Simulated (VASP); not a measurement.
# WS2: single point with PBEsol+D3(BJ)

Crystal: WS2.

```
W S
1.0
     1.53690    0.88733    6.68397
    -1.53690    0.88733    6.68397
     0.00000   -1.77466    6.68397
W S
1 2
Cartesian
  0.0000 0.0000 20.0391
  0.0000 0.0000 15.1486
  0.0000 0.0000 11.5593
```

```json
{"Program": "VASP 6.6.1", "Task": "single point", "Functional": "PBEsol", "Dispersion": "D3(BJ)", "Potentials or basis": "VASP PAW PBE potentials, release 64 (W_sv, S)", "Cutoff": "520 eV", "k mesh": "12 × 12 × 12", "Occupations": "gaussian, width 0.05 eV", "Spin": "no spin polarisation", "Dipole correction": "no", "Further INCAR settings": "ALGO = Normal; EDIFF = 1e-06; NBANDS = 20"}
```

```yaml
Pressure: -16.4 GPa
Largest_force: 3.128 eV/Å
Band_gap_on_the_k_mesh: 0.81 eV (least direct gap 1.47 eV)
Dispersion_energy_per_atom: -0.373 eV
```

Forces on the atoms (eV/Å):
```
W    0.000  0.000 -0.005
S    0.000  0.000 -3.123
S    0.000  0.000  3.128
```

Stress tensor (GPa, compression positive):
```
 -6.39   0.00   0.00
  0.00  -6.39   0.00
  0.00   0.00 -36.47
```

Levels at points of the mesh, in eV from the valence-band top:
| k point | band 11 | band 12 | band 13 | band 14 | band 15 | band 16 |
| --- | --- | --- | --- | --- | --- | --- |
| (0.00, 0.00, 0.00) | -1.64 | -0.44 | -0.44 | 2.79 | 2.79 | 3.04 |
| (0.50, 0.00, 0.00) | -2.44 | -1.27 | -0.35 | 2.60 | 3.54 | 3.82 |
| (0.50, 0.50, 0.00) | -2.36 | -1.03 | -0.56 | 2.87 | 3.48 | 3.52 |
| (0.50, 0.50, 0.50) | -0.46 | -0.41 | -0.41 | 2.68 | 2.68 | 3.13 |

It took 23 min on 1 thread of Oxide Virtual Turin-like Processor, with other jobs on the host, peak memory 0.45 GiB.

Caveat: the stress differs along the axes, from -36 to -6 GPa; the PAW data sets were made with another functional, which shifts forces and pressure a little; spin-orbit coupling is left out, which moves the levels of the heavy elements. A k mesh can miss the band edges.
